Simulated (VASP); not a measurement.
CdSe, 4 atoms in the cell. The structure is cubic, space group F-43m (No. 216). The conventional cell has a = 6.197 Å, b = 6.197 Å, c = 6.197 Å, α = 90.00°, β = 90.00°, γ = 90.00°. Cd (site symmetry -43m) has 4 Se at 2.68 Å within 3.5 Å. Within 3.5 Å of Se (site symmetry -43m) lie 4 Cd at 2.68 Å. 

* Program: VASP 6.6.1
* Task: single point
* Functional: PBE
* Potentials or basis: VASP PAW PBE potentials, release 64 (Cd, Se)
* Cutoff: 500 eV
* k mesh: 8 × 8 × 6
* Occupations: gaussian, width 0.05 eV
* Spin: no spin polarisation
* Dipole correction: no
* Further INCAR settings: ALGO = Normal; EDIFF = 1e-06; NBANDS = 26

Potentials or basis: VASP PAW PBE potentials, release 64 (Cd, Se).

Launch:

```sh
$ cat potpaw_PBE.64/Cd/POTCAR potpaw_PBE.64/Se/POTCAR > POTCAR
$ mpirun -np 1 vasp_std > vasp.out
```

Hardware: 1 thread of Intel Xeon 8481C, with other jobs on the host.

Task: How long does it take, and how much memory?

Result: Wall time 98 s on 1 thread of Intel Xeon 8481C, with other jobs on the host, peak memory 0.3 GiB. Counts: scf iterations 14, k points 60.
